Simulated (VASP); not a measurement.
# KNbO3 (P4mm) in VASP: single point with PBE+U

Aim: the single point of KNbO3 with PBE+U.

Program: VASP 6.6.1. These are calculated values, not measurements. Logs are shortened: lines on timing, memory, paths and dates and some standing lists are left out, and cuts for length are marked.

**1. The cell of the first run**

It takes space group P4mm (No. 99, tetragonal). The conventional cell has a = 3.996 Å, b = 3.996 Å, c = 4.063 Å, α = 90.00°, β = 90.00°, γ = 90.00°. K (site symmetry 4mm) has 12 O at 2.79 to 2.91 Å and 8 Nb at 3.44 to 3.52 Å within 3.7 Å. Within 2.5 Å of Nb (site symmetry 4mm) lie 6 O at 1.85 to 2.21 Å. Within 2.5 Å of O (site symmetry 4mm) lie 2 Nb at 1.85 to 2.21 Å. Within 3.0 Å of O (site symmetry 2mm) lie 2 Nb at 2.00 Å and 4 K at 2.79 to 2.91 Å and 8 O at 2.83 to 2.86 Å.

**2. Single point, PBE+U**

Contents of INCAR:

```
  PREC = Accurate
  ENCUT = 600
  EDIFF = 1E-6
  ISMEAR = 0
  SIGMA = 0.01
  LREAL = F
  LASPH = T
  NELM = 200
  ALGO = Normal
  ISIF = 2
  LWAVE = F
  LCHARG = F
  LMAXMIX = 4
  LDAU = T
  LDAUTYPE = 2
  LDAUL = -1 2 -1
  LDAUU = 0 1.5 0
  LDAUJ = 0 0 0
  LDAUPRINT = 1
  GGA = PE
  NBANDS = 28
  GGA_COMPAT = F
```

Contents of KPOINTS:

```
Automatic mesh
0
Gamma
  6 6 6
```

Contents of POSCAR:

```
KNbO3
1.0
    3.9960000000      0.0000000000      0.0000000000
    0.0000000000      3.9960000000      0.0000000000
    0.0000000000      0.0000000000      4.0630000000
K Nb O
1 1 3
Direct
    0.0000000000      0.0000000000      0.0180000000
    0.5000000000      0.5000000000      0.5000000000
    0.5000000000      0.5000000000      0.0440000000
    0.5000000000      0.0000000000      0.5400000000
    0.0000000000      0.5000000000      0.5400000000
```

Potentials or basis: VASP PAW PBE potentials, release 64 (K_sv, Nb_sv, O).

The run is started by

```bash
$ cat potpaw_PBE.64/K_sv/POTCAR potpaw_PBE.64/Nb_sv/POTCAR potpaw_PBE.64/O/POTCAR > POTCAR
$ mpirun -np 1 vasp_std > vasp.out
```

OUTCAR:

```text
PREC = Accurate
   ENCUT = 600
   EDIFF = 1E-6
   ISMEAR = 0
   LREAL = F
   LASPH = T
   NELM = 200
   ISIF = 2
   GGA = PE

 ion  position               nearest neighbor table
   1  0.000  0.000  0.018-   4 2.79   5 2.79   5 2.79   4 2.79   3 2.83   3 2.83   3 2.83   3 2.83

   2  0.500  0.500  0.500-   3 1.85   4 2.00   5 2.00   4 2.00   5 2.00   3 2.21
   3  0.500  0.500  0.044-   2 1.85   2 2.21   1 2.83   1 2.83   1 2.83   1 2.83
   4  0.500  0.000  0.540-   2 2.00   2 2.00   1 2.79   1 2.79
   5  0.000  0.500  0.540-   2 2.00   2 2.00   1 2.79   1 2.79

  LATTYP: Found a simple tetragonal cell.
 ALAT       =     3.9960000000
 C/A-ratio  =     1.0167667668

  Lattice vectors:

 A1 = (   3.9960000000,   0.0000000000,   0.0000000000)
 A2 = (   0.0000000000,   3.9960000000,   0.0000000000)
 A3 = (   0.0000000000,   0.0000000000,   4.0630000000)

Analysis of symmetry for initial positions (statically):
=====================================================================
 Subroutine PRICEL returns:
 Original cell was already a primitive cell.

 Routine SETGRP: Setting up the symmetry group for a
 simple tetragonal supercell.

 Subroutine GETGRP returns: Found  8 space group operations
 (whereof  8 operations were pure point group operations)
 out of a pool of 16 trial point group operations.

The static configuration has the point symmetry C_4v.

Analysis of symmetry for dynamics (positions and initial velocities):
=====================================================================
 Subroutine PRICEL returns:
 Original cell was already a primitive cell.

 Routine SETGRP: Setting up the symmetry group for a
 simple tetragonal supercell.

 Subroutine GETGRP returns: Found  8 space group operations
 (whereof  8 operations were pure point group operations)
 out of a pool of 16 trial point group operations.

The dynamic configuration has the point symmetry C_4v.

 Subroutine INISYM returns: Found  8 space group operations
 (whereof  8 operations are pure point group operations),
 and found     1 'primitive' translations

----------------------------------------------------------------------------------------

                                     Primitive cell

  volume of cell :      64.8780

  direct lattice vectors                    reciprocal lattice vectors
     3.996000000  0.000000000  0.000000000     0.250250250  0.000000000  0.000000000
     0.000000000  3.996000000  0.000000000     0.000000000  0.250250250  0.000000000
     0.000000000  0.000000000  4.063000000     0.000000000  0.000000000  0.246123554

  length of vectors
     3.996000000  3.996000000  4.063000000     0.250250250  0.250250250  0.246123554

  position of ions in fractional coordinates (direct lattice)
     0.000000000  0.000000000  0.018000000
     0.500000000  0.500000000  0.500000000
     0.500000000  0.500000000  0.044000000
     0.500000000  0.000000000  0.540000000
     0.000000000  0.500000000  0.540000000

  ion indices of the primitive-cell ions
   primitive index   ion index
                 1           1
                 2           2
                 3           3
                 4           4
                 5           5

----------------------------------------------------------------------------------------

 KPOINTS: Automatic mesh

Automatic generation of k-mesh.
 Grid dimensions read from file:
 generate k-points for:    6    6    6

 Generating k-lattice:

  Cartesian coordinates                     Fractional coordinates (reciprocal lattice)
     0.041708375  0.000000000  0.000000000     0.166666667  0.000000000  0.000000000
     0.000000000  0.041708375  0.000000000     0.000000000  0.166666667  0.000000000
     0.000000000  0.000000000  0.041020592     0.000000000  0.000000000  0.166666667

  Length of vectors
     0.041708375  0.041708375  0.041020592

  Shift w.r.t. Gamma in fractional coordinates (k-lattice)
     0.000000000  0.000000000  0.000000000

 Subroutine IBZKPT returns following result:
 ===========================================

 Found     40 irreducible k-points:

 Following reciprocal coordinates:
            Coordinates               Weight
  0.000000  0.000000  0.000000      1.000000
  0.166667  0.000000  0.000000      4.000000
  0.333333  0.000000  0.000000      4.000000
  0.500000  0.000000  0.000000      2.000000
  0.166667  0.166667  0.000000      4.000000
  0.333333  0.166667  0.000000      8.000000
[... 16 lines left out ...]
  0.333333  0.000000  0.333333      8.000000
  0.500000  0.000000  0.333333      4.000000
 [... further k-points ...]
   k-points           NKPTS =     40   k-points in BZ     NKDIM =     40   number of bands    NBANDS=     28
   number of dos      NEDOS =    301   number of ions     NIONS =      5
   total plane-waves  NPLWV =  32768
   dimension x,y,z NGX =    32 NGY =   32 NGZ =   32
   dimension x,y,z NGXF=    64 NGYF=   64 NGZF=   64
   ions per type =               1   1   3
   NGX,Y,Z   is equivalent  to a cutoff of  13.31, 13.31, 13.09 a.u.
   NGXF,Y,Z  is equivalent  to a cutoff of  26.63, 26.63, 26.19 a.u.
 SYSTEM =  unknown system
   PREC   = accura    normal or accurate (medium, high low for compatibility)
   ISTART =      0    job   : 0-new  1-cont  2-samecut
   ICHARG =      2    charge: 1-file 2-atom 10-const
   ISPIN  =      1    spin polarized calculation?
   LNONCOLLINEAR =      F non collinear calculations
   LSORBIT =      F    spin-orbit coupling
   LASPH  =      T    aspherical Exc in radial PAW
   ENCUT  =  600.0 eV  44.10 Ry    6.64 a.u.   7.98  7.98  8.11*2*pi/ulx,y,z
   NELM   =    200;   NELMIN=  2; NELMDL= -5     # of ELM steps
   EDIFF  = 0.1E-05   stopping-criterion for ELM
   LREAL  =      F    real-space projection
   EDIFFG = 0.1E-04   stopping-criterion for IOM
   NSW    =      0    number of steps for IOM
   IBRION =     -1    ionic relax: 0-MD 1-quasi-New 2-CG
   NFREE  =      0    steps in history (QN), initial steepest desc. (CG)
   ISIF   =      2    stress and relaxation
   ISYM   =      2    0-nonsym 1-usesym 2-fastsym
   POTIM  = 0.5000    time-step for ionic-motion
   TEBEG  =    0.0;   TEEND  =   0.0 temperature during run
   PSTRESS=    0.0 pullay stress
   NELECT =      40.0000    total number of electrons
   NUPDOWN=      -1.0000    fix difference up-down
   EMIN   =  10.00;   EMAX   =-10.00  energy-range for DOS
   EFERMI =   0.00;   METHOD = LEGACY
   ISMEAR =     0;   SIGMA  =   0.01  broadening in eV -4-tet -1-fermi 0-gaus
   EFERMI_NEDOS =   21; number of points for ismear=-14 and -15
   IALGO  =     38    algorithm
   IMIX   =      4    mixing-type and parameters
     AMIX     =   0.40;   BMIX     =  1.00
     AMIX_MAG =   1.60;   BMIX_MAG =  1.00
  volume/ion in A,a.u.               =      12.98        87.56
  Fermi-wavevector in a.u.,A,eV,Ry     =   1.393356  2.633062 26.414925  1.941442
  Thomas-Fermi vector in A             =   2.517010
   LORBIT       =      0    0 simple, 1 ext, 2 COOP (PROOUT), +10 PAW based schemes
 LDA+U is selected, type is set to LDAUTYPE =  2
   angular momentum for each species LDAUL =    -1    2   -1
   U (eV)           for each species LDAUU =   0.0  1.5  0.0
   J (eV)           for each species LDAUJ =   0.0  0.0  0.0
   GGA     = PE    functional components
   LHFCALC =     F    Hartree Fock is set to
   AEXX    =    0.0000 exact exchange contribution
   IVDW    =     0    specifies the selected vdW correction
   LEPSILON=     F    determine dielectric tensor
   LRPA    =     F    only Hartree local field effects (RPA)
 non-spin polarized calculation
 Gauss-broadening in eV      SIGMA  =   0.01
  energy-cutoff  :      600.00
  volume of cell :       64.88
 maximum number of plane-waves:      2208
 NGX is ok and might be reduce to    32

atom =   2  type =  2  l = 2

 onsite density matrix

spin component  1

  0.1443 -0.0000  0.0000  0.0000 -0.0000
 -0.0000  0.1580 -0.0000  0.0000 -0.0000
  0.0000 -0.0000  0.2663 -0.0000 -0.0000
  0.0000  0.0000 -0.0000  0.1580 -0.0000
 -0.0000 -0.0000 -0.0000 -0.0000  0.2487

spin component  2

  0.1443 -0.0000  0.0000  0.0000 -0.0000
 -0.0000  0.1580 -0.0000  0.0000 -0.0000
  0.0000 -0.0000  0.2663 -0.0000 -0.0000
  0.0000  0.0000 -0.0000  0.1580 -0.0000
 -0.0000 -0.0000 -0.0000 -0.0000  0.2487

 occupancies and eigenvectors

  o =  0.1443  v =  1.0000  0.0000  0.0000  0.0000  0.0000  0.0000  0.0000  0.0000  0.0000  0.0000      0.0000  0.0000  0.0000  0.0000  0.0000  0.0000  0.0000  0.0000  0.0000  0.0000
  o =  0.1443  v =  0.0000  0.0000  0.0000  0.0000  0.0000  1.0000  0.0000  0.0000  0.0000  0.0000      0.0000  0.0000  0.0000  0.0000  0.0000  0.0000  0.0000  0.0000  0.0000  0.0000
  o =  0.1580  v =  0.0000  0.8501  0.0000 -0.5266 -0.0000  0.0000  0.0000  0.0000  0.0000  0.0000      0.0000  0.0000  0.0000  0.0000  0.0000  0.0000  0.0000  0.0000  0.0000  0.0000
  o =  0.1580  v =  0.0000  0.0000  0.0000  0.0000  0.0000  0.0000  0.8501  0.0000 -0.5266 -0.0000      0.0000  0.0000  0.0000  0.0000  0.0000  0.0000  0.0000  0.0000  0.0000  0.0000
  o =  0.1580  v =  0.0000 -0.5266  0.0000 -0.8501 -0.0000  0.0000  0.0000  0.0000  0.0000  0.0000      0.0000  0.0000  0.0000  0.0000  0.0000  0.0000  0.0000  0.0000  0.0000  0.0000
  o =  0.1580  v =  0.0000  0.0000  0.0000  0.0000  0.0000  0.0000 -0.5266  0.0000 -0.8501 -0.0000      0.0000  0.0000  0.0000  0.0000  0.0000  0.0000  0.0000  0.0000  0.0000  0.0000
  o =  0.2487  v =  0.0000  0.0000  0.0000  0.0000  0.0000  0.0000  0.0000 -0.0000 -0.0000  1.0000      0.0000  0.0000  0.0000  0.0000  0.0000  0.0000  0.0000  0.0000  0.0000  0.0000
  o =  0.2487  v =  0.0000  0.0000 -0.0000 -0.0000  1.0000  0.0000  0.0000  0.0000  0.0000  0.0000      0.0000  0.0000  0.0000  0.0000  0.0000  0.0000  0.0000  0.0000  0.0000  0.0000
  o =  0.2663  v =  0.0000  0.0000  0.0000  0.0000  0.0000  0.0000  0.0000 -1.0000 -0.0000 -0.0000      0.0000  0.0000  0.0000  0.0000  0.0000  0.0000  0.0000  0.0000  0.0000  0.0000
  o =  0.2663  v =  0.0000  0.0000 -1.0000 -0.0000 -0.0000  0.0000  0.0000  0.0000  0.0000  0.0000      0.0000  0.0000  0.0000  0.0000  0.0000  0.0000  0.0000  0.0000  0.0000  0.0000

 number of electron      39.9999992 magnetization

 Free energy of the ion-electron system (eV)
  ---------------------------------------------------
  ext. energy  EPLUGINS =         0.00000000
  ---------------------------------------------------
  free energy    TOTEN  =       -37.68137612 eV

  energy without entropy =      -37.68137612  energy(sigma->0) =      -37.68137612

 E-fermi :   3.4244     XC(G=0): -10.7202

 val. band max:        3.3477062892   @ k =   0.5000   0.5000   0.5000
 cond. band min:       5.0957327316   @ k =   0.0000   0.0000   0.0000
 fundamental gap:      1.7480264423
 Fermi energy:         3.4243901440

 k-point     1 :       0.0000    0.0000    0.0000
  band No.  band energies     occupation
      1     -51.8866      2.00000
      2     -28.0410      2.00000
      3     -27.9127      2.00000
      4     -27.9127      2.00000
      5     -24.1121      2.00000
      6     -13.8999      2.00000
[... 20 lines left out ...]
     27      11.2332      0.00000
     28      11.3563      0.00000

 k-point     2 :       0.1667    0.0000    0.0000
  band No.  band energies     occupation
      1     -51.8860      2.00000
      2     -28.0399      2.00000
      3     -27.9465      2.00000
      4     -27.9116      2.00000
      5     -24.1054      2.00000
      6     -13.8534      2.00000
[... 20 lines left out ...]
     27      11.5981      0.00000
     28      11.6952      0.00000

 k-point     3 :       0.3333    0.0000    0.0000
  band No.  band energies     occupation
      1     -51.8849      2.00000
      2     -28.0376      2.00000
      3     -28.0127      2.00000
      4     -27.9093      2.00000
      5     -24.0922      2.00000
      6     -13.8492      2.00000
[... 616 lines left out ...]
      3     -28.0085      2.00000
      4     -27.9065      2.00000
      5     -24.0829      2.00000
      6     -13.6089      2.00000
[... 20 lines left out ...]
     27      12.9866      0.00000
     28      13.6643      0.00000

 k-point    24 :       0.5000    0.0000    0.3333
  band No.  band energies     occupation
      1     -51.8829      2.00000
      2     -28.1171      2.00000
      3     -28.0407      2.00000
      4     -27.9054      2.00000
      5     -24.0791      2.00000
      6     -13.5866      2.00000
[... 20 lines left out ...]
     27      13.2121      0.00000
     28      13.8322      0.00000

 [... further k-points ...]

------------------------ aborting loop because EDIFF is reached ----------------------------------------

  FORCE on cell =-STRESS in cart. coord.  units (eV):
  Direction    XX          YY          ZZ          XY          YZ          ZX
  --------------------------------------------------------------------------------------
  -------------------------------------------------------------------------------------
  Total        1.2822243      1.2822243      2.4881695      0.0000000      0.0000000      0.0000000
  in kB       31.6648047     31.6648047     61.4458800      0.0000000      0.0000000      0.0000000
  external PRESSURE =      41.5918298 kB  Pullay stress =       0.0000000 kB

 VOLUME and BASIS-vectors are now :
 -----------------------------------------------------------------------------
  energy-cutoff  :      600.00
  volume of cell :       64.88
      direct lattice vectors                 reciprocal lattice vectors
     3.996000000  0.000000000  0.000000000     0.250250250  0.000000000  0.000000000
     0.000000000  3.996000000  0.000000000     0.000000000  0.250250250  0.000000000
     0.000000000  0.000000000  4.063000000     0.000000000  0.000000000  0.246123554

 POSITION                                       TOTAL-FORCE (eV/Angst)
 -----------------------------------------------------------------------------------
      0.00000      0.00000      0.07313        -0.000000     -0.000000     -0.022674
      1.99800      1.99800      2.03150        -0.000000      0.000000      0.530036
      1.99800      1.99800      0.17877        -0.000000      0.000000     -0.450641
      1.99800      0.00000      2.19402         0.000000     -0.000000     -0.028360
      0.00000      1.99800      2.19402        -0.000000     -0.000000     -0.028360
 -----------------------------------------------------------------------------------
    total drift:                                0.000000     -0.000000      0.000238

  FREE ENERGIE OF THE ION-ELECTRON SYSTEM (eV)
  ---------------------------------------------------
  free  energy   TOTEN  =       -37.6813761206 eV

  energy  without entropy=      -37.6813761206  energy(sigma->0) =      -37.68137612
```

Run time: 64 s. Hardware: 1 thread of AMD EPYC 7R43 (Zen 3), shared host; peak memory 0.19 GiB.

Results:

| Property | Result |
| --- | --- |
| Free energy | -37.6814 eV |
| Pressure | 4.2 GPa |
| Largest force | 0.530 eV/Å |
| Band gap on the k mesh | 1.75 eV (least direct gap 2.62 eV) |

Forces on the atoms (eV/Å):
```
K    0.000  0.000 -0.023
Nb   0.000  0.000  0.530
O    0.000  0.000 -0.451
O    0.000  0.000 -0.028
O    0.000  0.000 -0.028
```

Stress tensor (GPa, compression positive):
```
3.17 0.00 0.00
0.00 3.17 0.00
0.00 0.00 6.14
```

Eigenvalues of the final occupation matrices:
```csv
site,spin,trace,eigenvalues
site 2 d,1,0.98,0.14 0.16 0.16 0.25 0.27
site 2 d,2,0.98,0.14 0.16 0.16 0.25 0.27
```

Caveat: the cell stands under pressure. A k mesh can miss the band edges.
